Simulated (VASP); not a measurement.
# TiC (Fm-3m) in VASP: further runs, part 2 of 2

VASP 6.6.1.

## 3. Relaxation of cell and atoms, PBE+D3(BJ)

File INCAR:

```
PREC = Accurate
ENCUT = 600
EDIFF = 1E-7
ISMEAR = 0
SIGMA = 0.1
LREAL = F
LASPH = T
NELM = 120
ALGO = Normal
ISIF = 3
LWAVE = F
LCHARG = F
GGA = PE
IVDW = 12
IBRION = 2
NSW = 100
EDIFFG = -0.002
GGA_COMPAT = F
NELMIN = 4
```

File KPOINTS:

```
regular mesh
0
Gamma
  16 16 16
```

File POSCAR:

```
TiC
1.0
    0.0000000000      2.1500000000      2.1500000000
    2.1500000000      0.0000000000      2.1500000000
    2.1500000000      2.1500000000      0.0000000000
Ti C
1 1
Direct
    0.0000000000      0.0000000000      0.0000000000
    0.5000000000      0.5000000000      0.5000000000
```

Potentials or basis: VASP PAW PBE potentials, release 64 (Ti_sv, C).

The run is started by

```sh
$ cat potpaw_PBE.64/Ti_sv/POTCAR potpaw_PBE.64/C/POTCAR > POTCAR
$ mpirun -np 1 vasp_std > vasp.out
```

OUTCAR:

```text
PREC = Accurate
   ENCUT = 600
   EDIFF = 1E-7
   ISMEAR = 0
   LREAL = F
   LASPH = T
   NELM = 120
   ISIF = 3
   GGA = PE
   IVDW = 12
   IBRION = 2
   NSW = 100
   EDIFFG = -0.002
   NELMIN = 4
 IVDW          = 12

 ion  position               nearest neighbor table
   1  0.000  0.000  0.000-   2 2.15   2 2.15   2 2.15   2 2.15   2 2.15   2 2.15
   2  0.500  0.500  0.500-   1 2.15   1 2.15   1 2.15   1 2.15   1 2.15   1 2.15

  LATTYP: Found a face centered cubic cell.
 ALAT       =     4.3000000000

  Lattice vectors:

 A1 = (   0.0000000000,   2.1500000000,   2.1500000000)
 A2 = (   2.1500000000,   0.0000000000,   2.1500000000)
 A3 = (   2.1500000000,   2.1500000000,   0.0000000000)

Analysis of symmetry for initial positions (statically):
=====================================================================
 Subroutine PRICEL returns:
 Original cell was already a primitive cell.

 Routine SETGRP: Setting up the symmetry group for a
 face centered cubic supercell.

 Subroutine GETGRP returns: Found 48 space group operations
 (whereof 48 operations were pure point group operations)
 out of a pool of 48 trial point group operations.

The static configuration has the point symmetry O_h .

Analysis of symmetry for dynamics (positions and initial velocities):
=====================================================================
 Subroutine PRICEL returns:
 Original cell was already a primitive cell.

[... 153 lines left out ...]
  ---------------------------------------------------
  free energy    TOTEN  =       -18.70074819 eV

  energy without entropy =      -18.69875978  energy(sigma->0) =      -18.69975399

------------------------ aborting loop because EDIFF is reached ----------------------------------------

 Edisp (eV)   -0.91129

 E8    (eV) :    -0.3915
[... 71 lines left out ...]
--------------------------------------- Ionic step        3  -------------------------------------------

 number of electron      16.0000003 magnetization

 Free energy of the ion-electron system (eV)
  ---------------------------------------------------
  ext. energy  EPLUGINS =         0.00000000
  ---------------------------------------------------
  free energy    TOTEN  =       -18.69571376 eV

  energy without entropy =      -18.69373878  energy(sigma->0) =      -18.69472627

 E-fermi :   9.7357     XC(G=0): -12.8421

 val. band max:        9.7316187345   @ k =   0.1250   0.1250   0.0000
 cond. band min:       9.7399988546   @ k =   0.1250   0.0625   0.0000
 fundamental gap:      0.0083801201
 Fermi energy:         9.7356891024

 k-point     1 :       0.0000    0.0000    0.0000
  band No.  band energies     occupation
      1     -46.7666      2.00000
      2     -22.7758      2.00000
      3     -22.7758      2.00000
      4     -22.7758      2.00000
      5      -2.7850      2.00000
      6      10.4452      0.00000
      7      10.4452      0.00000
      8      10.4452      0.00000
      9      11.4540      0.00000
     10      11.4540      0.00000
     11      11.4540      0.00000
     12      11.5144      0.00000
[... 331 lines left out ...]
 k-point    24 :      -0.0625    0.0625    0.0000
  band No.  band energies     occupation
      1     -46.7584      2.00000
      2     -22.8277      2.00000
      3     -22.7901      2.00000
      4     -22.7770      2.00000
      5      -2.5438      2.00000
      6       9.5145      1.99824
      7       9.7034      1.35197
      8       9.7043      1.34276
      9      10.5602      0.00000
     10      11.1617      0.00000
     11      12.0637      0.00000
     12      12.6562      0.00000

 [... further k-points ...]

------------------------ aborting loop because EDIFF is reached ----------------------------------------

 Edisp (eV)   -0.91689

 E8    (eV) :    -0.3939
[... 25 lines left out ...]
  FREE ENERGIE OF THE ION-ELECTRON SYSTEM (eV)
  ---------------------------------------------------
  free  energy   TOTEN  =       -19.6126019621 eV

  energy  without entropy=      -19.6106269798  energy(sigma->0) =      -19.61161447

 reached required accuracy - stopping structural energy minimisation
```

Wall time 91 s (1 thread of AMD EPYC (Zen 3), shared host); peak memory 0.16 GiB.

What came out:

| Property | Result |
| --- | --- |
| Free energy | -19.6126 eV |
| Relaxed volume | 9.88 Å³/atom |
| Relaxed cell | a = 3.035 Å, b = 3.035 Å, c = 3.035 Å, α = 60.00°, β = 60.00°, γ = 60.00° |
| Space group after relaxing (to 0.1 Å) | Fm-3m (No. 225) |
| Energy gained by relaxing | 0.3 meV/atom |
| Ionic steps | 3 |
| Pressure after relaxing | 0.0 GPa |
| Band gap on the k mesh | zero (bands 8 and 9 overlap by 1.11 eV) |
| Dispersion energy per atom | -0.458 eV |

The path:
| step | energy change (eV) | largest force (eV/Å) | pressure (GPa) | volume (Å³) |
| --- | --- | --- | --- | --- |
| 1 | 0.0000 | 0.0000 | -1.54 | 19.88 |
| 2 | 0.0005 | 0.0000 | 2.12 | 19.60 |
| 3 | -0.0006 | 0.0000 | 0.01 | 19.76 |

Final structure:
```cif
data_structure
_symmetry_space_group_name_H-M 'P 1'
_symmetry_Int_Tables_number 1
_cell_length_a 3.0346
_cell_length_b 3.0346
_cell_length_c 3.0346
_cell_angle_alpha 60.000
_cell_angle_beta 60.000
_cell_angle_gamma 60.000
_cell_volume 19.76
loop_
_atom_site_label
_atom_site_type_symbol
_atom_site_fract_x
_atom_site_fract_y
_atom_site_fract_z
_atom_site_occupancy
Ti1 Ti 0.00000 0.00000 0.00000 1
C1 C 0.50000 0.50000 0.50000 1
```

## 4. Single point, PBE+D3(BJ)

This run uses another cell than the first one, of 9.87 Å³/atom.

File INCAR:

```
ALGO = Normal
EDIFF = 1E-6
ENCUT = 600
GGA = PE
GGA_COMPAT = F
ISIF = 2
ISMEAR = 0
IVDW = 12
LASPH = T
LCHARG = T
LELF = T
LREAL = F
LVHAR = T
LWAVE = F
NBANDS = 15
NELM = 120
PREC = Accurate
SIGMA = 0.1
```

File KPOINTS:

```
k-points
0
Gamma
  16 16 16
```

File POSCAR:

```
TiC
1.0
    0.0000000000      2.1453566592      2.1453566592
    2.1453566592      0.0000000000      2.1453566592
    2.1453566592      2.1453566592      0.0000000000
Ti C
1 1
Direct
    0.0000000000      0.0000000000      0.0000000000
    0.5000000000      0.5000000000      0.5000000000
```

The run is started by

```sh
$ cat potpaw_PBE.64/Ti_sv/POTCAR potpaw_PBE.64/C/POTCAR > POTCAR
$ mpirun -np 1 vasp_std > vasp.out
```

It took 29 s on 1 thread of Intel Xeon 8481C, shared host; peak memory 0.19 GiB.

Results (log left out):

| Property | Result |
| --- | --- |
| Free energy | -19.6124 eV |
| Pressure | 0.2 GPa |
| Band gap on the k mesh | zero (bands 8 and 9 overlap by 1.11 eV) |
| Dispersion energy per atom | -0.459 eV |

Levels at points of the mesh, in eV from the Fermi level:
```csv
k point,band 4,band 5,band 6,band 7,band 8,band 9,band 10,band 11,band 12,band 13
"(0.00, 0.00, 0.00)",-32.51,-12.52,0.71,0.71,0.71,1.72,1.72,1.72,1.78,1.78
"(0.50, 0.00, 0.00)",-32.56,-8.91,-5.96,-2.98,-2.98,3.03,3.03,4.27,8.38,8.44
"(0.50, 0.50, 0.00)",-32.70,-10.22,-3.44,-1.69,-0.01,-0.01,2.82,3.66,3.66,6.07
```

## 5. The runs side by side

```csv
task,cell,k mesh,gap on the mesh (eV),pressure (GPa)
single point,"a = 3.041 Å, angles 60.0°, 2 atoms",8 × 8 × 8,none,-1.5
relaxation of cell and atoms,"relaxed from a = 3.041 Å, angles 60.0°, 2 atoms",16 × 16 × 16,none,0.0
single point,"a = 3.034 Å, angles 60.0°, 2 atoms",16 × 16 × 16,none,0.2
```

Alike in all rows: level PBE+D3(BJ); potentials or basis VASP PAW PBE potentials, release 64 (Ti_sv, C); no spin polarisation; cutoff (eV) 600; smearing gaussian 0.1 eV.

Absolute energies hang on the potentials; compare differences alone.

The gap in the log of VASP goes by the Fermi energy; the results here count the filled bands.